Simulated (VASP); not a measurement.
# Al3Co4H in VASP: further runs, part 2 of 2

VASP 6.6.1.

## 4. Relaxation of the atoms, PBEsol

Contents of INCAR:

```
SYSTEM = Al3Co4H
PREC = Accurate ; ENCUT = 520
EDIFF = 1E-6 ; ISMEAR = 0
SIGMA = 0.1 ; LREAL = .FALSE.
LASPH = .TRUE. ; NELM = 80
ALGO = Normal ; ISIF = 2
LWAVE = .FALSE. ; LCHARG = .FALSE.
LDIPOL = .TRUE. ; IDIPOL = 3
DIPOL = 0.5 0.5 0.489 ; GGA = PS
IBRION = 2 ; NSW = 90
EDIFFG = -0.03
```

Contents of KPOINTS:

```
regular mesh
0
G
  10 10 1
  0 0 0
```

Contents of POSCAR:

```
Al3Co4H
1.0
    2.8225855360      0.0000000000      0.0000000000
    0.0000000000      2.8225855360      0.0000000000
    0.0000000000      0.0000000000     27.4677566081
Co Al H
4 3 1
Selective dynamics
Direct
    0.5000000000      0.5000000000      0.3094537396  F F F
    0.5000000000      0.5000000000      0.4122136983  F F F
    0.5000000000      0.5000000000      0.5138768468  T T T
    0.5000000000      0.5000000000      0.6131193385  T T T
    0.0000000000      0.0000000000      0.3608337189  F F F
    0.0000000000      0.0000000000      0.4634654976  T T T
    0.0000000000      0.0000000000      0.5671757012  T T T
    0.5000000000      0.5000000000      0.6706413277  T T T
```

Potentials or basis: VASP PAW PBE potentials, release 64 (Co, Al, H).

Command:

```sh
$ cat potpaw_PBE.64/Co/POTCAR potpaw_PBE.64/Al/POTCAR potpaw_PBE.64/H/POTCAR > POTCAR
$ mpirun -np 1 vasp_std > vasp.out
```

OUTCAR:

```text
SYSTEM = Al3Co4H
   PREC = Accurate
   ENCUT = 520
   EDIFF = 1E-6
   ISMEAR = 0
   LREAL = .FALSE.
   LASPH = .TRUE.
   NELM = 80
   ISIF = 2
   GGA = PS
   IBRION = 2
   NSW = 90
   EDIFFG = -0.03

 ion  position               nearest neighbor table
   1  0.500  0.500  0.309-   5 2.44   5 2.44   5 2.44   5 2.44   2 2.82
   2  0.500  0.500  0.412-   6 2.44   6 2.44   6 2.44   6 2.44   5 2.44   5 2.44   5 2.44   5 2.44
                             3 2.79   1 2.82
   3  0.500  0.500  0.514-   6 2.43   6 2.43   6 2.43   6 2.43   7 2.48   7 2.48   7 2.48   7 2.48
                             4 2.73   2 2.79
   4  0.500  0.500  0.613-   8 1.58   7 2.36   7 2.36   7 2.36   7 2.36   3 2.73
   5  0.000  0.000  0.361-   1 2.44   1 2.44   1 2.44   1 2.44   2 2.44   2 2.44   2 2.44   2 2.44
                             6 2.82
[... 440 lines left out ...]
 E-fermi :   0.3137     XC(G=0):  -5.5058

 val. band max:        0.3008009640   @ k =   0.4000   0.2000   0.0000
 cond. band min:       0.3181927327   @ k =   0.1000   0.0000   0.0000
 fundamental gap:      0.0173917687
 Fermi energy:         0.3136601609

 k-point     1 :       0.0000    0.0000    0.0000
  band No.  band energies     occupation
      1     -10.2475      2.00000
      2      -9.1120      2.00000
      3      -7.5320      2.00000
      4      -5.4547      2.00000
      5      -3.6115      2.00000
      6      -2.8472      2.00000
[... 640 lines left out ...]
     27       3.0841      0.00000
     28       3.0841      0.00000

------------------------ aborting loop because EDIFF is reached ----------------------------------------

 vacuum level on the upper side and lower side of the slab       (xc-potential included)         0.791        -0.912

  FORCE on cell =-STRESS in cart. coord.  units (eV):
  Direction    XX          YY          ZZ          XY          YZ          ZX
  --------------------------------------------------------------------------------------
  -------------------------------------------------------------------------------------
  Total       -4.8058981     -4.8058981     -0.7576536      0.0000000      0.0000000      0.0000000
  in kB      -35.1858243    -35.1858243     -5.5470730      0.0000000      0.0000000      0.0000000
  external PRESSURE =     -25.3062405 kB  Pullay stress =       0.0000000 kB
[... 23 lines left out ...]
  FREE ENERGIE OF THE ION-ELECTRON SYSTEM (eV)
  ---------------------------------------------------
  free  energy   TOTEN  =       -46.4675605395 eV

  energy  without entropy=      -46.4403452834  energy(sigma->0) =      -46.45395291

 reached required accuracy - stopping structural energy minimisation

 vacuum level on the upper side and lower side of the slab         6.549         4.815
```

OSZICAR:

```text
N       E                     dE             d eps       ncg     rms          rms(c)
DAV:   1     0.318386851585E+03    0.31839E+03   -0.18657E+04  1176   0.148E+03
[... 222 lines left out ...]
DAV:   3    -0.464675957039E+02    0.73243E-03   -0.15607E-03  2220   0.603E-01    0.263E-02
DAV:   4    -0.464675622810E+02    0.33423E-04   -0.59998E-05  1824   0.130E-01    0.188E-02
DAV:   5    -0.464675616210E+02    0.66006E-06   -0.21208E-05  1696   0.753E-02    0.190E-02
DAV:   6    -0.464675612072E+02    0.41375E-06   -0.11799E-05  1532   0.640E-02    0.127E-02
DAV:   7    -0.464675617014E+02   -0.49419E-06   -0.13022E-05  1292   0.706E-02    0.158E-02
DAV:   8    -0.464675606323E+02    0.10692E-05   -0.22908E-06   688   0.247E-02    0.488E-03
DAV:   9    -0.464675605395E+02    0.92775E-07   -0.10299E-06   736   0.121E-02
  15 F= -.46467561E+02 E0= -.46453953E+02  d E =-.232597E-03
```

Wall time 20 min (1 thread of Intel Xeon 6975P-C (Granite Rapids), shared host); peak memory 0.42 GiB.

What came out:

- Free energy: -46.4676 eV
- Energy gained by relaxing: 13.5 meV/atom
- Ionic steps: 15
- Band gap on the k mesh: zero (bands 23 and 24 overlap by 1.26 eV)

The path:
```tsv
step	energy change (eV)	largest force on free atoms (eV/Å)	pressure (GPa)
1	0.0000	1.8429	-1.84
2	-0.0885	0.5755	-1.82
3	-0.0965	0.1259	-1.86
4	-0.0965	0.1563	-1.84
5	-0.0982	0.1445	-1.89
6	-0.1000	0.1167	-1.97
7	-0.1017	0.0858	-2.07
8	-0.1028	0.1714	-2.19
9	-0.1037	0.1083	-2.22
10	-0.1047	0.1841	-2.30
11	-0.1059	0.1461	-2.34
12	-0.1076	0.0629	-2.48
13	-0.1077	0.0675	-2.52
14	-0.1079	0.0422	-2.53
15	-0.1079	0.0270	-2.53
```

Final structure:
```
Co Al H
1.0
     2.82259    0.00000    0.00000
     0.00000    2.82259    0.00000
     0.00000    0.00000   27.46776
Co Al H
4 3 1
Direct
  0.50000 0.50000 0.30945
  0.50000 0.50000 0.41221
  0.50000 0.50000 0.51480
  0.50000 0.50000 0.61898
  0.00000 0.00000 0.36083
  0.00000 0.00000 0.46414
  0.00000 0.00000 0.56896
  0.50000 0.50000 0.67282
```

Caveat: the PAW data sets were made with another functional, which shifts forces and pressure a little; the run has no spin polarisation.

## 5. Summary

```csv
task,cell,atoms held fixed (from 0),gap on the mesh (eV),largest force (eV/Å)
single point,"as given, atomic positions A",-,none,0.76
single point,"as given, atomic positions B",-,none,0.85
relaxation of the atoms,"atoms relaxed, atomic positions C","[0, 4, 1]",none,-
```

Alike in all rows: level PBEsol; potentials or basis VASP PAW PBE potentials, release 64 (Co, Al, H); no spin polarisation; k mesh 10 × 10 × 1; cutoff (eV) 520; smearing gaussian 0.1 eV.

Caveats: the PAW data sets were made with another functional, which shifts forces and pressure a little; the run has no spin polarisation.

Absolute energies hang on the potentials; compare differences alone.
